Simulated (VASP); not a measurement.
# Si (P1) in VASP: a series of runs

Runs on Si. Level: LDA. Tasks: single point.

All numbers are computed with VASP 6.6.1; they aren't measurements. Logs are shortened: lines on timing, memory, paths and dates and some standing lists are left out, and cuts for length are marked.

**1. The cell of the first run**

The typed cell holds 4 atoms: a = 5.043 Å, b = 5.043 Å, c = 5.043 Å, α = 98.23°, β = 98.23°, γ = 135.53°.

**2. Single point, LDA (atoms displaced along several vibrational modes)**

Contents of INCAR:

```
SYSTEM = Si
ALGO = Normal
EDIFF = 1E-7
ENCUT = 520
GGA = CA
ISIF = 2
ISMEAR = 0
LASPH = .True.
LCHARG = .False.
LREAL = .False.
LWAVE = .False.
NBANDS = 16
NELM = 100
PREC = Accurate
SIGMA = 0.03
```

Contents of KPOINTS:

```
k-points
0
Gamma
  10 10 10
  0 0 0
```

Contents of POSCAR:

```
Si
1.0
   -3.3010168807      3.3010168807      1.9082539665
    3.3010168807     -3.3010168807      1.9082539665
    3.3010168807      3.3010168807     -1.9082539665
Si
4
Direct
    0.1623059133      0.1683646524      0.3516321361
    0.8255766086      0.8316353476      0.6362503857
    0.1849041767      0.8211545624      0.0060587391
    0.8272133015      0.1788454376      0.0060587391
```

Potentials or basis: VASP PAW LDA potentials, release 64 (Si).

Command:

```console
> cat potpaw_LDA.64/Si/POTCAR > POTCAR
> mpirun -np 1 vasp_std > vasp.out
```

OUTCAR:

```text
SYSTEM = Si
   EDIFF = 1E-7
   ENCUT = 520
   GGA = CA
   ISIF = 2
   ISMEAR = 0
   LASPH = .True.
   LREAL = .False.
   NELM = 100
   PREC = Accurate

 ion  position               nearest neighbor table
   1  0.162  0.168  0.352-   2 2.26   4 2.28   3 2.36   2 2.39
   2  0.826  0.832  0.636-   1 2.26   4 2.36   1 2.39   3 2.44
   3  0.185  0.821  0.006-   4 2.33   4 2.33   1 2.36   2 2.44
   4  0.827  0.179  0.006-   1 2.28   3 2.33   3 2.33   2 2.36

  LATTYP: Found a body centered tetragonal cell.
 ALAT       =     6.6020337614
 C/A-ratio  =     0.5780806447

  Lattice vectors:

 A1 = (  -3.3010168807,   3.3010168807,   1.9082539665)
 A2 = (   3.3010168807,  -3.3010168807,   1.9082539665)
 A3 = (   3.3010168807,   3.3010168807,  -1.9082539665)

Analysis of symmetry for initial positions (statically):
=====================================================================
 Subroutine PRICEL returns:
 Original cell was already a primitive cell.

 Routine SETGRP: Setting up the symmetry group for a
 body centered tetragonal supercell.

 Subroutine GETGRP returns: Found  1 space group operations
 (whereof  1 operations were pure point group operations)
 out of a pool of 16 trial point group operations.

The static configuration has the point symmetry C_1 .

Analysis of symmetry for dynamics (positions and initial velocities):
=====================================================================
 Subroutine PRICEL returns:
 Original cell was already a primitive cell.

 Routine SETGRP: Setting up the symmetry group for a
 body centered tetragonal supercell.

 Subroutine GETGRP returns: Found  1 space group operations
 (whereof  1 operations were pure point group operations)
 out of a pool of 16 trial point group operations.

The dynamic configuration has the point symmetry C_1 .

 Subroutine INISYM returns: Found  1 space group operations
 (whereof  1 operations are pure point group operations),
 and found     1 'primitive' translations

----------------------------------------------------------------------------------------

                                     Primitive cell

  volume of cell :      83.1748

  direct lattice vectors                    reciprocal lattice vectors
    -3.301016881  3.301016881  1.908253967     0.000000000  0.151468477  0.262019631
     3.301016881 -3.301016881  1.908253967     0.151468477  0.000000000  0.262019631
     3.301016881  3.301016881 -1.908253967     0.151468477  0.151468477  0.000000000

  length of vectors
     5.043298335  5.043298335  5.043298335     0.302649941  0.302649941  0.214208775

  position of ions in fractional coordinates (direct lattice)
     0.162305913  0.168364652  0.351632136
     0.825576609  0.831635348  0.636250386
     0.184904177  0.821154562  0.006058739
     0.827213302  0.178845438  0.006058739

  ion indices of the primitive-cell ions
   primitive index   ion index
                 1           1
                 2           2
                 3           3
                 4           4

----------------------------------------------------------------------------------------

 KPOINTS: k-points

Automatic generation of k-mesh.
 Grid dimensions read from file:
 generate k-points for:   10   10   10

 Generating k-lattice:

  Cartesian coordinates                     Fractional coordinates (reciprocal lattice)
     0.000000000  0.015146848  0.026201963     0.100000000  0.000000000 -0.000000000
     0.015146848  0.000000000  0.026201963     0.000000000  0.100000000 -0.000000000
     0.015146848  0.015146848  0.000000000     0.000000000  0.000000000  0.100000000

  Length of vectors
     0.030264994  0.030264994  0.021420877

  Shift w.r.t. Gamma in fractional coordinates (k-lattice)
     0.000000000  0.000000000  0.000000000

 Subroutine IBZKPT returns following result:
 ===========================================

 Found    504 irreducible k-points:

 Following reciprocal coordinates:
            Coordinates               Weight
  0.000000  0.000000  0.000000      1.000000
  0.100000  0.000000 -0.000000      2.000000
  0.100000  0.000000 -0.100000      2.000000
  0.000000  0.100000 -0.100000      2.000000
  0.000000  0.100000 -0.000000      2.000000
  0.200000  0.000000 -0.000000      2.000000
[... 16 lines left out ...]
  0.200000  0.000000 -0.100000      2.000000
  0.100000  0.100000 -0.200000      2.000000
 [... further k-points ...]
   k-points           NKPTS =    504   k-points in BZ     NKDIM =    504   number of bands    NBANDS=     16
   number of dos      NEDOS =    301   number of ions     NIONS =      4
   total plane-waves  NPLWV =  64000
   dimension x,y,z NGX =    40 NGY =   40 NGZ =   40
   dimension x,y,z NGXF=    80 NGYF=   80 NGZF=   80
   ions per type =               4
   NGX,Y,Z   is equivalent  to a cutoff of  13.19, 13.19, 13.19 a.u.
   NGXF,Y,Z  is equivalent  to a cutoff of  26.37, 26.37, 26.37 a.u.
 SYSTEM =  Si
   PREC   = accura    normal or accurate (medium, high low for compatibility)
   ISTART =      0    job   : 0-new  1-cont  2-samecut
   ICHARG =      2    charge: 1-file 2-atom 10-const
   ISPIN  =      1    spin polarized calculation?
   LNONCOLLINEAR =      F non collinear calculations
   LSORBIT =      F    spin-orbit coupling
   LASPH  =      T    aspherical Exc in radial PAW
   ENCUT  =  520.0 eV  38.22 Ry    6.18 a.u.   9.38  9.38  9.38*2*pi/ulx,y,z
   NELM   =    100;   NELMIN=  2; NELMDL= -5     # of ELM steps
   EDIFF  = 0.1E-06   stopping-criterion for ELM
   LREAL  =      F    real-space projection
   EDIFFG = 0.1E-05   stopping-criterion for IOM
   NSW    =      0    number of steps for IOM
   IBRION =     -1    ionic relax: 0-MD 1-quasi-New 2-CG
   NFREE  =      0    steps in history (QN), initial steepest desc. (CG)
   ISIF   =      2    stress and relaxation
   ISYM   =      2    0-nonsym 1-usesym 2-fastsym
   POTIM  = 0.5000    time-step for ionic-motion
   TEBEG  =    0.0;   TEEND  =   0.0 temperature during run
   PSTRESS=    0.0 pullay stress
   NELECT =      16.0000    total number of electrons
   NUPDOWN=      -1.0000    fix difference up-down
   EMIN   =  10.00;   EMAX   =-10.00  energy-range for DOS
   EFERMI =   0.00;   METHOD = LEGACY
   ISMEAR =     0;   SIGMA  =   0.03  broadening in eV -4-tet -1-fermi 0-gaus
   EFERMI_NEDOS =   21; number of points for ismear=-14 and -15
   IALGO  =     38    algorithm
   IMIX   =      4    mixing-type and parameters
     AMIX     =   0.40;   BMIX     =  1.00
     AMIX_MAG =   1.60;   BMIX_MAG =  1.00
  volume/ion in A,a.u.               =      20.79       140.32
  Fermi-wavevector in a.u.,A,eV,Ry     =   0.945042  1.785870 12.151413  0.893104
  Thomas-Fermi vector in A             =   2.072905
   LORBIT       =      0    0 simple, 1 ext, 2 COOP (PROOUT), +10 PAW based schemes
   GGA     = CA    functional components
   LHFCALC =     F    Hartree Fock is set to
   AEXX    =    0.0000 exact exchange contribution
   IVDW    =     0    specifies the selected vdW correction
   LEPSILON=     F    determine dielectric tensor
   LRPA    =     F    only Hartree local field effects (RPA)
 non-spin polarized calculation
 Gauss-broadening in eV      SIGMA  =   0.03
  energy-cutoff  :      520.00
  volume of cell :       83.17
 maximum number of plane-waves:      2260
 NGX is ok and might be reduce to    40

 number of electron      16.0000000 magnetization

 Free energy of the ion-electron system (eV)
  ---------------------------------------------------
  ext. energy  EPLUGINS =         0.00000000
  ---------------------------------------------------
  free energy    TOTEN  =       -23.28844474 eV

  energy without entropy =      -23.28842695  energy(sigma->0) =      -23.28843584

 E-fermi :   5.7294     XC(G=0):  -9.3874

 val. band max:        5.7025019756   @ k =   0.5000   0.5000   0.5000
 cond. band min:       5.7705791017   @ k =  -0.2000  -0.1000   0.2000
 fundamental gap:      0.0680771262
 Fermi energy:         5.7293954937

 k-point     1 :       0.0000    0.0000    0.0000
  band No.  band energies     occupation
      1      -6.6066      2.00000
      2      -2.2852      2.00000
      3      -0.0496      2.00000
      4      -0.0269      2.00000
      5       1.7290      2.00000
      6       4.0725      2.00000
[... 8 lines left out ...]
     15      11.0094      0.00000
     16      12.2888      0.00000

 k-point     2 :       0.1000    0.0000   -0.0000
  band No.  band energies     occupation
      1      -6.4950      2.00000
      2      -2.3079      2.00000
      3      -0.1653      2.00000
      4       0.1094      2.00000
      5       1.8207      2.00000
      6       3.4480      2.00000
[... 8 lines left out ...]
     15      10.5459      0.00000
     16      12.8738      0.00000

 k-point     3 :       0.1000    0.0000   -0.1000
  band No.  band energies     occupation
      1      -6.4931      2.00000
      2      -2.3175      2.00000
      3      -0.2053      2.00000
      4       0.1541      2.00000
      5       1.8442      2.00000
      6       3.4413      2.00000
[... 8 lines left out ...]
     15      10.4866      0.00000
     16      12.8772      0.00000

 k-point     4 :       0.0000    0.1000   -0.1000
  band No.  band energies     occupation
      1      -6.4931      2.00000
      2      -2.3182      2.00000
      3      -0.1891      2.00000
      4       0.1357      2.00000
      5       1.8472      2.00000
      6       3.4464      2.00000
[... 8 lines left out ...]
     15      10.4857      0.00000
     16      12.8775      0.00000
[... 324 lines left out ...]
 k-point    22 :       0.1000    0.1000   -0.0000
  band No.  band energies     occupation
      1      -6.2209      2.00000
      2      -2.1416      2.00000
      3      -0.1576      2.00000
      4      -0.0761      2.00000
      5       1.7291      2.00000
      6       2.6035      2.00000
[... 8 lines left out ...]
     15      10.2738      0.00000
     16      13.1561      0.00000

 k-point    23 :       0.2000    0.0000   -0.1000
  band No.  band energies     occupation
      1      -6.2168      2.00000
      2      -2.1666      2.00000
      3      -0.1956      2.00000
      4      -0.0339      2.00000
      5       1.8013      2.00000
      6       2.5721      2.00000
[... 8 lines left out ...]
     15      10.2613      0.00000
     16      13.0702      0.00000

 k-point    24 :       0.1000    0.1000   -0.2000
  band No.  band energies     occupation
      1      -6.2125      2.00000
      2      -2.1961      2.00000
      3      -0.1587      2.00000
      4      -0.0582      2.00000
      5       1.8668      2.00000
      6       2.5752      2.00000
[... 8 lines left out ...]
     15      10.1849      0.00000
     16      12.9944      0.00000

 [... further k-points ...]

------------------------ aborting loop because EDIFF is reached ----------------------------------------

  FORCE on cell =-STRESS in cart. coord.  units (eV):
  Direction    XX          YY          ZZ          XY          YZ          ZX
  --------------------------------------------------------------------------------------
  -------------------------------------------------------------------------------------
  Total        0.0505967      0.4917070      0.1533802      0.0551306     -0.6176772     -0.6089529
  in kB        0.9746327      9.4716433      2.9545283      1.0619676    -11.8981796    -11.7301247
  external PRESSURE =       4.4669348 kB  Pullay stress =       0.0000000 kB

 VOLUME and BASIS-vectors are now :
 -----------------------------------------------------------------------------
  energy-cutoff  :      520.00
  volume of cell :       83.17
      direct lattice vectors                 reciprocal lattice vectors
    -3.301016881  3.301016881  1.908253967     0.000000000  0.151468477  0.262019631
     3.301016881 -3.301016881  1.908253967     0.151468477  0.000000000  0.262019631
     3.301016881  3.301016881 -1.908253967     0.151468477  0.151468477  0.000000000

 POSITION                                       TOTAL-FORCE (eV/Angst)
 -----------------------------------------------------------------------------------
      1.18074      1.14074     -0.04000        -0.085669      0.689267      1.013619
      2.12027      2.08027      1.94825         0.084816      0.637217     -1.026336
      2.12027     -2.08027      1.90825         0.014721     -0.566261      0.003274
     -2.12027      2.16027      1.90825        -0.013869     -0.760223      0.009443
 -----------------------------------------------------------------------------------
    total drift:                                0.000005      0.000000      0.000001

  FREE ENERGIE OF THE ION-ELECTRON SYSTEM (eV)
  ---------------------------------------------------
  free  energy   TOTEN  =       -23.2884447380 eV

  energy  without entropy=      -23.2884269492  energy(sigma->0) =      -23.28843584
```

Run time: 13 min. Hardware: 1 thread of Intel Xeon 8481C, shared host; peak memory 0.55 GiB.

What came out:

```yaml
Free_energy: -23.2884 eV
Pressure: 0.4 GPa
Largest_force: 1.229 eV/Å
Band_gap_on_the_k_mesh: 0.07 eV (least direct gap 0.18 eV)
```

Forces in eV/Å, atoms in the order of the input:
```
Si  -0.086  0.689  1.014
Si   0.085  0.637 -1.026
Si   0.015 -0.566  0.003
Si  -0.014 -0.760  0.009
```

Caveat: the cell differs from its parent crystal (atoms displaced along several vibrational modes); forces of over 1 eV/Å act on the atoms, so gaps and moduli don't describe the material at rest.

**3. Single point, LDA (atoms displaced along several vibrational modes)**

Contents of INCAR:

```
PREC = Accurate
ENCUT = 520
EDIFF = 1E-6
ISMEAR = 0
SIGMA = 0.03
LREAL = False
LASPH = True
NELM = 80
ALGO = Normal
ISIF = 2
LWAVE = False
LCHARG = True
LELF = True
LVHAR = True
NBANDS = 16
```

Contents of KPOINTS:

```
Automatic mesh
0
Gamma
  10 10 10
```

Contents of POSCAR:

```
Si
1.0
   -3.3010168807      3.3010168807      1.9082539665
    3.3010168807     -3.3010168807      1.9082539665
    3.3010168807      3.3010168807     -1.9082539665
Si
4
Direct
    0.1705756754      0.1736050450      0.3546615057
    0.8233655855      0.8263949550      0.6392797553
    0.1818748071      0.8211545624      0.0030293695
    0.8241839319      0.1788454376      0.0030293695
```

Potentials or basis: VASP PAW LDA potentials, release 64 (Si).

Command:

```console
> cat potpaw_LDA.64/Si/POTCAR > POTCAR
> mpirun -np 1 vasp_std > vasp.out
```

Run time: 10 min. Hardware: 1 thread of Intel Xeon (Emerald Rapids), shared host; peak memory 0.55 GiB.

The run converged. Its results:

```
Free energy            : -23.3587 eV
Pressure               : 0.2 GPa
Largest force          : 0.609 eV/Å
Band gap on the k mesh : 0.15 eV (least direct gap 0.23 eV)
```

Forces on the atoms (eV/Å):
```
Si  -0.022  0.334  0.509
Si   0.022  0.323 -0.512
Si   0.005 -0.305  0.001
Si  -0.004 -0.352  0.002
```

Stress tensor (GPa, compression positive):
```
 0.10  0.03 -0.58
 0.03  0.31 -0.58
-0.58 -0.58  0.08
```

Levels at points of the mesh, in eV from the valence-band top:
```tsv
k point	band 4	band 5	band 6	band 7	band 8	band 9	band 10	band 11	band 12	band 13
(0.00, 0.00, 0.00)	-5.67	-3.90	-1.55	-1.54	-0.60	1.32	1.52	1.52	2.21	2.22
(0.50, 0.00, 0.00)	-6.31	-4.50	-3.67	-2.46	-1.46	0.63	2.33	2.95	3.39	4.10
(0.50, 0.00, 0.50)	-6.16	-4.47	-3.60	-2.49	-1.51	0.72	2.25	2.82	3.41	4.18
(0.00, 0.50, 0.50)	-6.16	-4.47	-3.59	-2.50	-1.50	0.72	2.25	2.82	3.40	4.20
(0.00, 0.50, 0.00)	-6.31	-4.51	-3.68	-2.45	-1.46	0.63	2.33	2.95	3.40	4.08
(0.50, 0.50, 0.00)	-5.01	-2.95	-2.09	-1.99	-1.68	1.50	1.79	1.83	3.94	4.26
(0.00, 0.00, 0.50)	-5.01	-2.95	-2.13	-1.95	-1.68	1.49	1.80	1.82	3.93	4.26
(0.50, 0.50, 0.50)	-5.21	-3.03	-0.30	-0.04	0.00	0.23	3.29	3.43	3.94	4.44
```

Caveat: the cell differs from its parent crystal (atoms displaced along several vibrational modes). A k mesh can miss the band edges.
